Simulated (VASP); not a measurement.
**MnHg: single point with PBE**

Crystal: MnHg.

```
Hg Mn
1.0
     3.31500    0.00000    0.00000
     0.00000    3.31500    0.00000
     0.00000    0.00000    3.31500
Hg Mn
1 1
Direct
  0.00000 0.00000 0.00000
  0.50000 0.50000 0.50000
```

```
Program             : VASP 6.6.1
Task                : single point
Functional          : PBE
Potentials or basis : VASP PAW PBE potentials, release 64 (Hg, Mn_pv)
Cutoff              : 520 eV
k mesh              : 8 × 8 × 8
Occupations         : fermi-dirac, width 0.05 eV
Spin                : no spin polarisation
```

The pressure is -14.4 GPa. The band gap on the k mesh is zero (an odd number of electrons rules out a gap without spin polarisation).

Levels at points of the mesh, in eV from the Fermi level:
```tsv
k point	band 9	band 10	band 11	band 12	band 13	band 14	band 15	band 16
(0.00, 0.00, 0.00)	-6.55	-0.70	-0.70	0.27	0.27	0.27	5.80	5.80
(0.50, 0.00, 0.00)	-4.40	-4.06	-1.03	-0.53	-0.53	0.09	0.75	10.95
(0.50, 0.50, 0.00)	-3.22	-0.80	-0.80	-0.47	0.18	0.18	0.47	2.34
(0.50, 0.50, 0.50)	-1.88	-1.88	-1.88	0.50	0.50	1.00	5.35	5.35
```

It took 43 s on 1 thread of Intel Xeon 8259CL, with other jobs on the host, peak memory 0.17 GiB.

Caveat: the cell stands under tension; spin-orbit coupling is left out, which moves the levels of the heavy elements; the run has no spin polarisation. Spin polarisation is off, so any magnetic state and its effect on volume and gap are missing.
